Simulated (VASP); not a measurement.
La3Pb: single point with LDA

La3Pb:

```
La Pb
1.0
     5.10891    0.03972   -0.01838
     0.03972    5.04812    0.11181
    -0.01838    0.11181    5.06541
La Pb
3 1
Direct
  0.47316 0.53078 0.99322
  0.51720 0.99929 0.49765
  0.02685 0.49186 0.51181
  0.97395 0.00219 0.02104
```

```json
{
  "Program": "VASP 6.6.1",
  "Task": "single point",
  "Functional": "LDA",
  "Potentials or basis": "VASP PAW LDA potentials, release 64 (La, Pb_d)",
  "Cutoff": "520 eV",
  "k mesh": "3 × 3 × 3",
  "Occupations": "methfessel-paxton, width 0.1 eV",
  "Spin": "no spin polarisation"
}
```

```json
{
 "Pressure": "-2.9 GPa",
 "Largest force": "0.531 eV/Å",
 "Band gap on the k mesh": "zero (an odd number of electrons rules out a gap without spin polarisation)"
}
```

Forces in eV/Å, atoms in the order of the input:
```
La   0.345 -0.342  0.200
La  -0.102  0.188  0.066
La  -0.523  0.054 -0.079
Pb   0.280  0.100 -0.188
```

Stress tensor (GPa, compression positive):
```
-2.95 -0.27 -0.15
-0.27 -2.97 -0.58
-0.15 -0.58 -2.72
```

Levels at points of the mesh, in eV from the Fermi level:
```tsv
k point	band 21	band 22	band 23	band 24	band 25	band 26
(0.00, 0.00, 0.00)	-1.09	-1.00	-0.99	-0.85	-0.01	0.04
```

It took 56 s on 1 thread of Intel(R) Xeon(R) Platinum 8375C CPU @ 2.90GHz (Ice Lake), with other jobs on the host, peak memory 0.23 GiB.

Caveat: the k points lie up to 0.42 Å⁻¹ apart, too coarse for converged energies and pressures of a metal; spin-orbit coupling is left out, which moves the levels of the heavy elements.
